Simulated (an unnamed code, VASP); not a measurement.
Two plane-wave programs on CsH

Contents of POSCAR:

```
CsH
1.0
    0.0000000000      3.4951746170      3.4951746170
    3.4951746170      0.0000000000      3.4951746170
    3.4951746170      3.4951746170      0.0000000000
Cs H
1 1
Direct
    0.0000000000      0.0000000000      0.0000000000
    0.2500000000      0.2500000000      0.2500000000
```

File INCAR.step1:

```
PREC = Accurate ; ENCUT = 520
EDIFF = 1E-5 ; ISMEAR = 0
SIGMA = 0.01 ; LREAL = False
LASPH = True ; NELM = 100
ALGO = Normal ; ISIF = 2
LWAVE = True ; LCHARG = False
NBANDS = 12 ; GGA = PE
```

Contents of INCAR.step2:

```
PREC = Accurate ; ENCUT = 520
EDIFF = 1E-6 ; ISMEAR = 0
SIGMA = 0.01 ; LREAL = False
LASPH = True ; NELM = 100
ALGO = Normal ; ISIF = 2
LWAVE = False ; LCHARG = False
GGA = PE ; LHFCALC = True
HFSCREEN = 0.2079 ; PRECFOCK = Normal
NBANDS = 12 ; ISTART = 1
```

KPOINTS

```
Automatic mesh
0
Gamma
  4 4 4
```

Input for the unnamed code:

```yaml
crystal:
  lattice:
    - [0.0, 3.495174617, 3.495174617]
    - [3.495174617, 0.0, 3.495174617]
    - [3.495174617, 3.495174617, 0.0]
  atoms:
    - { symbol: Cs, position: [0.0, 0.0, 0.0] }
    - { symbol: H, position: [0.25, 0.25, 0.25] }
kpoints:
  mp_grid: { grid: [4, 4, 4] }
  band_path:
    path:
      - [0.0, 0.0, 0.0]
      - [-0.5, -0.5, 0.0]
      - [-0.375, -0.375, 0.25]
      - [-0.375, 0.0, 0.375]
      - [0.0, 0.0, 0.5]
      - [-0.5, -0.25, 0.25]
      - [0.25, -0.5, -0.25]
      - [0.0, 0.5, 0.5]
    npoints: 1
hamiltonian:
  xc: hse06
scf:
  occupations: { method: fixed }
  n_extra_bands: 4
output:
  forces: true
  stress: true
  eigenvalues: true
```

Alike in both runs: task single point; functional HSE06; k mesh 4 × 4 × 4; no spin polarisation.

|  | VASP | unnamed code |
| --- | --- | --- |
| version | VASP 6.6.1 | unnamed code |
| potentials or method | VASP PAW PBE potentials, release 64 (Cs_sv, H) | plane waves, PAW |
| plane-wave cutoff (eV) | 520 | 420 |
| occupations | gaussian, width 0.01 eV | fixed |
| valence electrons in the cell | 10 | 10 |

```tsv
	VASP	unnamed code	unnamed code less VASP
gap on the k mesh at the Fermi level (eV)	3.78	3.78	+0.001
pressure (GPa)	0.0	0.0	+0.02
```

The unnamed code's warnings: stress exchange threshold loose, stress scf threshold loose.

Spin-orbit coupling is off throughout.

Run times:

|  | unnamed code | VASP |
| --- | --- | --- |
| wall time | 31 s | not given |
| run on | 2 threads | 1 core |
| processor | Intel Xeon Platinum 8375C (Ice Lake) | Intel Xeon 6975P-C (Granite Rapids) |
| launch command | `dft run input.yaml --threads 2 --pin off --max-ram 2211MiB --backend cpu --events-out ev --progress --plain --runs-dir out` | `mpirun -np 1 vasp_std > vasp.out` |

Each run was timed once on a host shared with other jobs, which can slow it. A time includes anything else that the run computed. The unnamed code was a development build. These times show the scale of the cost.
